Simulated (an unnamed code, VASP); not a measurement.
One calculation of AlP, two programs

The input INCAR:

```
  ALGO = Normal
  DIPOL = 0.5 0.5 0.500
  EDIFF = 1E-6
  ENCUT = 400
  GGA = CA
  GGA_COMPAT = False
  IDIPOL = 3
  ISIF = 2
  ISMEAR = 0
  LASPH = True
  LCHARG = False
  LDIPOL = True
  LREAL = False
  LWAVE = False
  NBANDS = 11
  NELM = 120
  NELMDL = -8
  PREC = Accurate
  SIGMA = 0.02
```

KPOINTS

```
k-points
0
Gamma
  9 9 1
```

File POSCAR:

```
AlP
1.0
    3.9010000000      0.0000000000      0.0000000000
   -1.9505000000      3.3783651002      0.0000000000
    0.0000000000      0.0000000000     28.0000000000
Al P
1 1
Direct
    0.3333333333      0.6666666667      0.5178571429
    0.6666666667      0.3333333333      0.4821428571
```

Input for the unnamed code:

```yaml
crystal:
  lattice:
    - [3.901, 0.0, 0.0]
    - [-1.9505, 3.3783651002, 0.0]
    - [0.0, 0.0, 28.0]
  atoms:
    - { symbol: Al, position: [0.3333333333, 0.6666666667, 0.5178571429] }
    - { symbol: P, position: [0.6666666667, 0.3333333333, 0.4821428571] }
  periodic: [true, true, false]
basis:
  ecutwfc: 420
kpoints:
  mp_grid: { grid: [9, 9, 1] }
hamiltonian:
  xc: lda
  pseudopotentials: { kind: paw, paw: { folder: soft_1 } }
scf:
  occupations: { method: gaussian, width: 0.02 }
output:
  forces: true
  stress: true
  eigenvalues: true
```

Alike in both runs: task single point; functional LDA; k mesh 9 × 9 × 1; occupations gaussian, width 0.02 eV; no spin polarisation.

```csv
,VASP,unnamed code
version,VASP 6.6.1,unnamed code
potentials or method,"VASP PAW LDA potentials, release 64 (Al, P), cutoff 400 eV","scalar-relativistic, plane waves, PAW"
valence electrons in the cell,8,8
```

```tsv
	VASP	unnamed code	unnamed code less VASP
gap on the k mesh at the Fermi level (eV)	0.80	0.81	+0.012
least direct gap on the mesh (eV)	0.99	1.00	+0.004
rms of the force components (eV/Å)	1.481	1.478	-0.0025
```

The unnamed code warns that its potentials were made for another functional, while VASP's fit it. LDA's correlation is that of Perdew and Zunger in VASP and of Perdew and Wang (1992) in the unnamed code. Atom by atom the forces differ by 0.002 eV/Å (rms over components).

How long it took:

|  | unnamed code | VASP |
| --- | --- | --- |
| wall time | 1.9 s | not given |
| run on | 1 thread | 1 core |
| processor | AMD EPYC 9R45 (Zen 5) | Intel Xeon Platinum 8375C (Ice Lake) |
| launch command | `dft run input.yaml --threads 1 --pin off --max-ram 3072MiB --backend cpu --events-out ev --progress --plain --runs-dir out` | `mpirun -np 1 vasp_std > vasp.out` |

Each time is that of a single run on a host shared with other jobs, which can slow it. A run may also have computed things that aren't shown. The unnamed code was a development build. These times show the scale of the cost.
